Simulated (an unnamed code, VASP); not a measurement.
Two plane-wave programs on Sr9Ti8O24

```
Sr Ti O
1.0
     7.81000    0.00000    0.00000
     0.00000    7.81000    0.00000
     0.00000    0.00000    7.81000
Sr Ti O
9 8 24
Direct
  0.00022 0.99990 0.00617
  0.00037 0.99987 0.50616
  0.00020 0.49991 0.00615
  0.00025 0.49991 0.50616
  0.50022 0.99991 0.00615
  0.50023 0.99990 0.50616
  0.50027 0.49990 0.85264
  0.49992 0.49996 0.50617
  0.50035 0.49987 0.15970
  0.24350 0.24316 0.25929
  0.24347 0.24316 0.75299
  0.24351 0.75663 0.25926
  0.24348 0.75665 0.75298
  0.75701 0.24312 0.25939
  0.75698 0.24315 0.75297
  0.75699 0.75666 0.25936
  0.75698 0.75667 0.75296
  0.00025 0.24727 0.22669
  0.24761 0.99990 0.22680
  0.28555 0.28510 0.00618
  0.00023 0.24727 0.78564
  0.24756 0.99991 0.78554
  0.22167 0.22145 0.50617
  0.00025 0.75253 0.22674
  0.23943 0.49990 0.29452
  0.28552 0.71469 0.00618
  0.00023 0.75256 0.78559
  0.23938 0.49991 0.71783
  0.22173 0.77834 0.50617
  0.50026 0.23907 0.29464
  0.75288 0.99990 0.22663
  0.71498 0.28523 0.00616
  0.50024 0.23907 0.71771
  0.75286 0.99991 0.78570
  0.77886 0.22121 0.50617
  0.50026 0.76073 0.29459
  0.76107 0.49990 0.29473
  0.71501 0.71457 0.00617
  0.50023 0.76075 0.71775
  0.76104 0.49990 0.71763
  0.77879 0.77858 0.50616
```

Alike in both runs: functional PBE; k mesh 2 × 2 × 2; occupations gaussian, width 0.05 eV; no spin polarisation.

The unnamed code relaxed the structure, and its values are those at the end. VASP's run is a single point on that final structure, the one shown.

|  | VASP | unnamed code |
| --- | --- | --- |
| version | VASP 6.6.1 | unnamed code |
| potentials or method | VASP PAW PBE potentials, release 64 (Sr_sv, Ti_sv, O) | scalar-relativistic, plane waves, PAW |
| plane-wave cutoff (eV) | 520 | 420 |
| valence electrons in the cell | 330 | 330 |

|  | VASP | unnamed code | unnamed code less VASP |
| --- | --- | --- | --- |
| rms of the force components (eV/Å) | 0.020 | 0.004 | -0.0169 |

The functional is the same, so the differences come from potentials, cutoffs and numerics.

The k mesh is coarse, so the values compare programs but aren't converged.

Time and hardware:

- unnamed code: 152 s of wall time on 4 threads of an Arm Neoverse V1, started by `dft run input.yaml --threads 4 --pin off --max-ram 10240MiB --backend cpu --events-out ev --progress --plain --runs-dir out`.

Each run was timed once on a host shared with other jobs, which can slow it. The unnamed code's time covers its whole relaxation, of 10 steps. The unnamed code was a development build. These times show the scale of the cost.
